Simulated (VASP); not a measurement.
Here is a VASP 6.6.1 calculation.

Contents of INCAR:

```
PREC = Accurate
ENCUT = 400
EDIFF = 1E-8
ISMEAR = -1
SIGMA = 0.02
LREAL = F
LASPH = T
NELM = 120
ALGO = Normal
ISIF = 2
LWAVE = F
LCHARG = F
GGA = CA
LEFG = T
NBANDS = 15
GGA_COMPAT = F
```

Contents of KPOINTS:

```
regular mesh
0
Gamma
  6 6 6
```

Contents of POSCAR:

```
CsCl
1.0
    0.0351000000      3.5275500000      3.5275500000
    3.5275500000      0.0351000000      3.5275500000
    3.5275500000      3.5275500000      0.0351000000
Cs Cl
1 1
Direct
    0.0000000000      0.0000000000      0.0000000000
    0.5000000000      0.5000000000      0.5000000000
```

Potentials or basis: VASP PAW LDA potentials, release 64 (Cs_sv, Cl).

Command:

```console
$ cat potpaw_LDA.64/Cs_sv/POTCAR potpaw_LDA.64/Cl/POTCAR > POTCAR
$ mpirun -np 1 vasp_std > vasp.out
```

Task: What does it give for the band gap on the k mesh?

Result: 4.47 eV (least direct gap 4.49 eV).

Task: Predict the pressure.

Result: -1.7 GPa.

Electric field gradients, principal values (V/Å²):
| atom | least | middle | greatest (by size) |
| --- | --- | --- | --- |
| 1 Cs | 2.322 | 2.322 | -4.644 |
| 2 Cl | -0.473 | -0.473 | 0.947 |

Caveat: the cell differs from its parent crystal (equal xy, yz and zx shear strains of +1 %); without QUAD_EFG the Cq values of the log hold for a quadrupole moment of 1 mb, not for the nuclei; spin-orbit coupling is left out, which moves the levels of the heavy elements. A k mesh can miss the band edges.

Timing: the VASP run behind this (2 atoms in its input) took 55 s on one MPI rank of Intel Xeon 8259CL. The host was shared, so the time is rough.
